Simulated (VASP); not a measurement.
Wanted: the native input for a VASP 6.6.1 run.

```
Task                   : single point
Functional             : PBE
Potentials or basis    : VASP PAW PBE potentials, release 64 (Zr_sv, In_d, Te)
Cutoff                 : 500 eV
k mesh                 : 6 × 6 × 2
Occupations            : gaussian, width 0.1 eV
Spin                   : no spin polarisation
Dipole correction      : no
Further INCAR settings : ALGO = Normal; EDIFF = 1e-06; NBANDS = 33
```

The structure of ZrIn2Te2 lies in POSCAR:

```
ZrIn2Te2
1.0
    3.8290914880      0.0000000000      0.0000000000
   -1.9145457440      3.3160905020      0.0000000000
    0.0000000000      0.0000000000     12.2158763453
Zr In Te
1 2 2
Direct
    0.0000000000      0.0000000000      0.5000000000
    0.0000000000      0.0000000000      0.1297624780
    0.0000000000      0.0000000000      0.8702375220
    0.3333333333      0.6666666667      0.3443981053
    0.6666666667      0.3333333333      0.6556018947
```

One way to write it, as run:

INCAR

```
ALGO = Normal
EDIFF = 1E-6
ENCUT = 500
GGA = PE
GGA_COMPAT = False
ISIF = 2
ISMEAR = 0
LASPH = True
LCHARG = False
LREAL = False
LWAVE = False
NBANDS = 33
NELM = 120
PREC = Accurate
SIGMA = 0.1
```

KPOINTS

```
k-points
0
Gamma
  6 6 2
```

Potentials or basis: VASP PAW PBE potentials, release 64 (Zr_sv, In_d, Te).

Command:

```bash
$ cat potpaw_PBE.64/Zr_sv/POTCAR potpaw_PBE.64/In_d/POTCAR potpaw_PBE.64/Te/POTCAR > POTCAR
$ mpirun -np 1 vasp_std > vasp.out
```

Results of the run:

* Pressure: -0.2 GPa
* Largest force: 0.003 eV/Å
* Band gap on the k mesh: zero (bands 25 and 26 overlap by 1.22 eV)

Caveat: spin-orbit coupling is left out, which moves the levels of the heavy elements.

Run time: 110 s on 1 thread of Intel Xeon 8481C, with other jobs on the host, peak memory 0.28 GiB.
